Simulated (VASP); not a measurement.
A run of VASP 6.6.1 is set up as follows.

INCAR

```
SYSTEM = TaRu
PREC = Accurate
ENCUT = 400
EDIFF = 1E-8
ISMEAR = -1
SIGMA = 0.05
LREAL = .False.
LASPH = .True.
NELM = 120
ALGO = Normal
ISIF = 2
LWAVE = .False.
LCHARG = .False.
LEFG = .True.
NBANDS = 20
GGA_COMPAT = .False.
```

The input KPOINTS:

```
Automatic mesh
0
Gamma
  11 11 10
  0 0 0
```

Contents of POSCAR:

```
TaRu
1.0
    3.0530000000      0.0000000000      0.0000000000
    0.0000000000      3.0530000000      0.0000000000
    0.0000000000      0.0000000000      3.4567800000
Ta Ru
1 1
Direct
    0.5000000000      0.5000000000      0.5000000000
    0.0000000000      0.0000000000      0.0000000000
```

Potentials or basis: VASP PAW LDA potentials, release 64 (Ta_pv, Ru_pv).

Run with:

```sh
$ cat potpaw_LDA.64/Ta_pv/POTCAR potpaw_LDA.64/Ru_pv/POTCAR > POTCAR
$ mpirun -np 1 vasp_std > vasp.out
```

**Question.** Predict the band gap on the k mesh.

**Answer.** Zero (an odd number of electrons rules out a gap without spin polarisation).

**Question.** What does it give for the pressure?

**Answer.** -14.5 GPa.

Electric field gradients, principal values (V/Å²):
```
atom    least   middle  greatest (by size)
1 Ta   -6.864   -6.864              13.727
2 Ru  -13.281  -13.281              26.562
```

Caveat: the cell differs from its parent crystal (zz strain of +2 %); the cell stands under tension; without QUAD_EFG the Cq values of the log hold for a quadrupole moment of 1 mb, not for the nuclei; spin-orbit coupling is left out, which moves the levels of the heavy elements.

Run time: the VASP run behind this (2 atoms in its input) needed 38 s (wall time) on one MPI rank of Intel Xeon 8481C. The host was shared with other jobs, which can slow a run.
